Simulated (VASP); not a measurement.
**Ir: single point with PBE**

The system is Ir.

```
CELL_PARAMETERS angstrom
0.00000 1.94204 1.94204
1.94204 0.00000 1.94204
1.94204 1.94204 0.00000
ATOMIC_POSITIONS crystal
Ir 0.00000 0.00000 0.00000
```

```
Program                : VASP 6.6.1
Task                   : single point
Functional             : PBE
Potentials or basis    : VASP PAW PBE potentials, release 64 (Ir)
Cutoff                 : 500 eV
k mesh                 : 19 × 19 × 19
Occupations            : fermi-dirac, width 0.05 eV
Spin                   : no spin polarisation
Dipole correction      : no
Further INCAR settings : ALGO = Normal; EDIFF = 1e-06; NBANDS = 10
```

```json
{
 "Pressure": "-2.9 GPa",
 "Band gap on the k mesh": "zero (an odd number of electrons rules out a gap without spin polarisation)"
}
```

Levels at points of the mesh, in eV from the Fermi level:
| k point | band 1 | band 2 | band 3 | band 4 | band 5 | band 6 | band 7 | band 8 | band 9 |
| --- | --- | --- | --- | --- | --- | --- | --- | --- | --- |
| (0.00, 0.00, 0.00) | -10.73 | -3.66 | -3.66 | -3.66 | -1.12 | -1.12 | 14.41 | 19.79 | 19.79 |

Wall time 38 s on 1 thread of Intel Xeon 8481C, on a shared host, peak memory 0.15 GiB.

Caveat: spin-orbit coupling is left out, which moves the levels of the heavy elements.
